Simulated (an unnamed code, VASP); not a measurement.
Two plane-wave programs on SnO

Contents of INCAR:

```
PREC = Accurate
ENCUT = 520
EDIFF = 1E-7
ISMEAR = 0
SIGMA = 0.1
LREAL = F
LASPH = T
NELM = 80
ALGO = Normal
ISIF = 2
LWAVE = F
LCHARG = F
GGA = PS
NBANDS = 28
```

KPOINTS

```
Automatic mesh
0
Gamma
  14 14 12
```

File POSCAR:

```
SnO
1.0
    3.8052939710      0.0000000000      0.0000000000
    0.0000000000      3.8052939710      0.0000000000
    0.0000000000      0.0000000000      4.7534315654
Sn O
2 2
Direct
    0.0000000000      0.5000000000      0.2423994252
    0.5000000000      0.0000000000      0.7576005748
    0.5000000000      0.5000000000      0.0000000000
    0.0000000000      0.0000000000      0.0000000000
```

Input for the unnamed code:

```yaml
crystal:
  lattice:
    - [3.805293971, 0.0, 0.0]
    - [0.0, 3.805293971, 0.0]
    - [0.0, 0.0, 4.7534315654]
  atoms:
    - { symbol: Sn, position: [0.0, 0.5, 0.2423994252] }
    - { symbol: Sn, position: [0.5, 0.0, 0.7576005748] }
    - { symbol: O, position: [0.5, 0.5, 0.0] }
    - { symbol: O, position: [0.0, 0.0, 0.0] }
basis:
  ecutwfc: 420
kpoints:
  mp_grid: { grid: [14, 14, 12] }
hamiltonian:
  xc: pbesol
scf:
  occupations: { method: gaussian, width: 0.1 }
output:
  forces: true
  stress: true
  eigenvalues: true
```

Alike in both runs: task single point; functional PBEsol; k mesh 14 × 14 × 12; occupations gaussian, width 0.1 eV; no spin polarisation.

|  | VASP | unnamed code |
| --- | --- | --- |
| version | VASP 6.6.1 | unnamed code |
| potentials or method | VASP PAW PBE potentials, release 64 (Sn_d, O) | scalar-relativistic, plane waves, PAW |
| plane-wave cutoff (eV) | 520 | 420 |
| valence electrons in the cell | 40 | 40 |

The unnamed code gave:

```
gap on the k mesh at the Fermi level (eV) : none
pressure (GPa)                            : 0.0
rms of the force components (eV/Å)        : 0.000
```

Question: What did VASP give for the same quantities?

Answer: gap on the k mesh at the Fermi level (eV): none; pressure (GPa): 0.2; rms of the force components (eV/Å): 0.035.

VASP's potentials were made for PBE, not for PBEsol. Atom by atom the forces differ by 0.035 eV/Å (rms over components). A gap of «none» marks a metal or a gap that the smearing closes.

How long it took:

- unnamed code: 21 s of wall time on 1 thread of an Arm Neoverse V2, started by `dft run input.yaml --threads 1 --pin off --max-ram 2560MiB --backend cpu --events-out ev --progress --plain --runs-dir out`.

Each run was timed once on a shared host, so it is rough. A time includes anything else that the run computed. The unnamed code was a development build. These times show the scale of the cost.
